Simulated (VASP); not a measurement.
# TePd (P-6m2) in VASP: single point with LDA

Aim: the single point of TePd with LDA.

All numbers are computed with VASP 6.6.1; they aren't measurements. Logs are shortened: lines on timing, memory, paths and dates and some standing lists are left out, and cuts for length are marked.

## (1) The cell of the first run

Symmetry: P-6m2, No. 187, hexagonal system. Conventional cell: a = 4.035 Å, b = 4.035 Å, c = 3.938 Å, α = 90.00°, β = 90.00°, γ = 120.00°. Pd (site symmetry -6m2) has 6 Te at 3.05 Å and 8 Pd at 3.94 to 4.03 Å within 4.1 Å. Within 4.1 Å of Te (site symmetry -6m2) lie 6 Pd at 3.05 Å and 8 Te at 3.94 to 4.03 Å.

## (2) Single point, LDA, collinear spin

Contents of INCAR:

```
PREC = Accurate
ENCUT = 500
EDIFF = 1E-6
ISMEAR = 0
SIGMA = 0.05
LREAL = F
LASPH = T
NELM = 200
ALGO = Normal
ISIF = 2
LWAVE = F
LCHARG = T
ISPIN = 2
MAGMOM = 2 0
LORBIT = 11
NUPDOWN = 2.0
LMAXMIX = 4
GGA = CA
LELF = T
LVHAR = T
NBANDS = 19
GGA_COMPAT = F
```

Contents of KPOINTS:

```
Automatic mesh
0
Gamma
  5 5 5
```

Contents of POSCAR:

```
TePd
1.0
    4.0347723400      0.0000000000      0.0000000000
   -2.0173861700      3.4942153400      0.0000000000
    0.0000000000      0.0000000000      3.9377379000
Pd Te
1 1
Direct
    0.0000000000      0.0000000000      0.0000000000
    0.6666666667      0.3333333333      0.5000000000
```

Potentials or basis: VASP PAW LDA potentials, release 64 (Pd, Te).

Started as:

```
cat potpaw_LDA.64/Pd/POTCAR potpaw_LDA.64/Te/POTCAR > POTCAR
mpirun -np 1 vasp_std > vasp.out
```

OUTCAR:

```text
PREC = Accurate
   ENCUT = 500
   EDIFF = 1E-6
   ISMEAR = 0
   LREAL = F
   LASPH = T
   NELM = 200
   ISIF = 2
   ISPIN = 2
   LORBIT = 11
   NUPDOWN = 2.0
   GGA = CA

 ion  position               nearest neighbor table
   1  0.000  0.000  0.000-   2 3.05   2 3.05   2 3.05   2 3.05   2 3.05   2 3.05
   2  0.667  0.333  0.500-   1 3.05   1 3.05   1 3.05   1 3.05   1 3.05   1 3.05

  LATTYP: Found a hexagonal cell.
 ALAT       =     4.0347723400
 C/A-ratio  =     0.9759504547

  Lattice vectors:

 A1 = (   4.0347723400,   0.0000000000,   0.0000000000)
 A2 = (  -2.0173861700,   3.4942153400,   0.0000000000)
 A3 = (   0.0000000000,   0.0000000000,   3.9377379000)

Analysis of symmetry for initial positions (statically):
=====================================================================
 Subroutine PRICEL returns:
 Original cell was already a primitive cell.

 Routine SETGRP: Setting up the symmetry group for a
 hexagonal supercell.

 Subroutine GETGRP returns: Found 12 space group operations
 (whereof 12 operations were pure point group operations)
 out of a pool of 24 trial point group operations.

The static configuration has the point symmetry D_3h.

Analysis of symmetry for dynamics (positions and initial velocities):
=====================================================================
 Subroutine PRICEL returns:
 Original cell was already a primitive cell.

 Routine SETGRP: Setting up the symmetry group for a
 hexagonal supercell.

 Subroutine GETGRP returns: Found 12 space group operations
 (whereof 12 operations were pure point group operations)
 out of a pool of 24 trial point group operations.

The dynamic configuration has the point symmetry D_3h.

Analysis of structural, dynamic, and magnetic symmetry:
=====================================================================
 Subroutine PRICEL returns:
 Original cell was already a primitive cell.

 Routine SETGRP: Setting up the symmetry group for a
 hexagonal supercell.

 Subroutine GETGRP returns: Found 12 space group operations
 (whereof 12 operations were pure point group operations)
 out of a pool of 24 trial point group operations.

The overall configuration has the point symmetry D_3h.

 Subroutine INISYM returns: Found 12 space group operations
 (whereof 12 operations are pure point group operations),
 and found     1 'primitive' translations

[... 105 lines left out ...]
  volume/ion in A,a.u.               =      27.76       187.32
  Fermi-wavevector in a.u.,A,eV,Ry     =   1.081375  2.043502 15.910270  1.169372
  Thomas-Fermi vector in A             =   2.217390
   LORBIT       =     11    0 simple, 1 ext, 2 COOP (PROOUT), +10 PAW based schemes
   GGA     = CA    functional components
   LHFCALC =     F    Hartree Fock is set to
   AEXX    =    0.0000 exact exchange contribution
   IVDW    =     0    specifies the selected vdW correction
   LEPSILON=     F    determine dielectric tensor
   LRPA    =     F    only Hartree local field effects (RPA)
 spin polarized calculation
 Gauss-broadening in eV      SIGMA  =   0.05
  energy-cutoff  :      500.00
  volume of cell :       55.52
 maximum number of plane-waves:      1430
 NGX is ok and might be reduce to    30

 number of electron      16.0000003 magnetization       2.0000000

 Free energy of the ion-electron system (eV)
  ---------------------------------------------------
  ext. energy  EPLUGINS =         0.00000000
  ---------------------------------------------------
  free energy    TOTEN  =        -8.64400124 eV

  energy without entropy =       -8.64292456  energy(sigma->0) =       -8.64346290

 E-fermi :   4.4960     XC(G=0): -10.0777

 val. band max:        6.5089309514   @ k =   0.4000   0.2000   0.0000
 cond. band min:       4.5489680948   @ k =   0.2000   0.2000   0.4000
 fundamental gap:     -1.9599628566
 Fermi energy:         6.5608603453

 spin component 1

 k-point     1 :       0.0000    0.0000    0.0000
  band No.  band energies     occupation
      1      -6.6501      1.00000
      2       2.3514      1.00000
      3       2.3514      1.00000
      4       2.4814      1.00000
      5       2.9869      1.00000
      6       2.9869      1.00000
[... 306 lines left out ...]
      5       3.0565      1.00000
      6       3.3944      1.00000
[... 11 lines left out ...]
     18      21.0441      0.00000
     19      21.4972      0.00000
 Fermi energy:         4.4959822338

 spin component 2

 k-point     1 :       0.0000    0.0000    0.0000
  band No.  band energies     occupation
      1      -6.0819      1.00000
      2       2.8364      1.00000
      3       2.8364      1.00000
      4       2.8695      1.00000
      5       3.5676      1.00000
      6       3.5676      1.00000
[... 307 lines left out ...]
      6       3.8546      1.00000
[... 11 lines left out ...]
     18      21.4556      0.00000
     19      21.9396      0.00000

------------------------ aborting loop because EDIFF is reached ----------------------------------------

  FORCE on cell =-STRESS in cart. coord.  units (eV):
  Direction    XX          YY          ZZ          XY          YZ          ZX
  --------------------------------------------------------------------------------------
  -------------------------------------------------------------------------------------
  Total       -3.3873729     -3.3873728     -4.7462396      0.0000000      0.0000000      0.0000000
  in kB      -97.7592989    -97.7592986   -136.9760812      0.0000000      0.0000000      0.0000000
  external PRESSURE =    -110.8315596 kB  Pullay stress =       0.0000000 kB

 VOLUME and BASIS-vectors are now :
 -----------------------------------------------------------------------------
  energy-cutoff  :      500.00
  volume of cell :       55.52
      direct lattice vectors                 reciprocal lattice vectors
     4.034772340  0.000000000  0.000000000     0.247845458  0.143093642  0.000000000
    -2.017386170  3.494215340  0.000000000     0.000000000  0.286187285  0.000000000
     0.000000000  0.000000000  3.937737900     0.000000000  0.000000000  0.253952910

 POSITION                                       TOTAL-FORCE (eV/Angst)
 -----------------------------------------------------------------------------------
      0.00000      0.00000      0.00000        -0.000000     -0.000000      0.000000
      2.01739      1.16474      1.96887         0.000000      0.000000      0.000000
 -----------------------------------------------------------------------------------
    total drift:                               -0.000000      0.000000      0.000000

  FREE ENERGIE OF THE ION-ELECTRON SYSTEM (eV)
  ---------------------------------------------------
  free  energy   TOTEN  =        -8.6440012389 eV

  energy  without entropy=       -8.6429245565  energy(sigma->0) =       -8.64346290

 total charge

# of ion       s       p       d       tot
------------------------------------------
    1        0.309   0.209   8.509   9.026
    2        1.401   1.821   0.035   3.256
--------------------------------------------------
tot          1.710   2.029   8.544  12.283

 magnetization (x)

# of ion       s       p       d       tot
------------------------------------------
    1        0.019   0.055   0.756   0.830
    2        0.032   0.610   0.006   0.648
--------------------------------------------------
tot          0.051   0.665   0.762   1.478
```

Wall time 24 s (1 thread of Intel Xeon 8481C, shared host); peak memory 0.17 GiB.

Results:

| Item | Value |
| --- | --- |
| Free energy | -8.6440 eV |
| Pressure | -11.1 GPa |
| Net moment | 2.00 μB per cell |
| Site moments | Pd +0.83; Te +0.65 μB |
| Valence electrons inside the program's atomic spheres | Pd 9.03; Te 3.26 |

Caveat: the cell stands under tension; spin-orbit coupling is left out, which moves the levels of the heavy elements; the total moment is fixed, so each spin has its own Fermi level and the state may be an excited one.
